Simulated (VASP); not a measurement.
**Au: single point with PBE**

Au:

```xyz
1
Lattice="0.0000 2.0783 2.0783 2.0783 0.0000 2.0783 2.0783 2.0783 0.0000" Properties=species:S:1:pos:R:3 pbc="T T T"
Au    0.0000    0.0000    0.0000
```

```json
{
 "Program": "VASP 6.6.1",
 "Task": "single point",
 "Functional": "PBE",
 "Potentials or basis": "VASP PAW PBE potentials, release 64 (Au)",
 "Cutoff": "520 eV",
 "k mesh": "14 × 14 × 14",
 "Occupations": "fermi-dirac, width 0.03 eV",
 "Spin": "non-collinear spin, zero start, spin-orbit coupling",
 "Starting moments": "[[0.0, 0.0, 0.0]] μB"
}
```

```
Pressure                                              : -1.3 GPa
Net moment                                            : 0.00 μB per cell
Valence electrons inside the program's atomic spheres : Au 9.59
```

Moments on the atoms (μB; x, y, z):
```
Au  0.00 0.00 0.00
```

Wall time 2.3 min on 1 thread of Intel Xeon 8259CL, with other jobs on the host, peak memory 0.24 GiB.
